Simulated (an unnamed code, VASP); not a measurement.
## C in VASP and in the unnamed code

```
C
1.0
    -1.16361    1.16361    1.16361
     1.16361   -1.16361    1.16361
     1.16361    1.16361   -1.16361
C
1
Direct
  0.00000 0.00000 0.00000
```

Alike in both runs: functional LDA; k mesh 22 × 22 × 22; occupations fermi-dirac, width 0.1 eV; no spin polarisation.

The unnamed code relaxed the structure, and its values are those at the end. VASP's run is a single point on that final structure, the one shown.

|  | VASP | unnamed code |
| --- | --- | --- |
| version | VASP 6.6.1 | unnamed code |
| potentials or method | VASP PAW LDA potentials, release 64 (C) | PAW with the unnamed code's default frozen-core files, scalar-relativistic |
| plane-wave cutoff (eV) | 600 | 420 |
| valence electrons in the cell | 4 | 4 |

|  | VASP | unnamed code | unnamed code less VASP |
| --- | --- | --- | --- |
| pressure (GPa) | 0.4 | 0.0 | -0.36 |

LDA's correlation is that of Perdew and Zunger in VASP and of Perdew and Wang (1992) in the unnamed code.

How long it took:

|  | VASP | unnamed code |
| --- | --- | --- |
| wall time | not given | 5.2 s |
| run on | 1 core | 1 thread |
| processor | Intel Xeon 8481C | Arm Neoverse V2 |
| launch command | `mpirun -np 1 vasp_std > vasp.out` | `dft run input.yaml --threads 1 --pin off --max-ram 2048MiB --backend cpu --events-out ev --progress --plain --runs-dir out` |

Each run was timed once on a shared host, so it is rough. The unnamed code's time covers its whole relaxation, of 7 steps. The unnamed code was a development build.
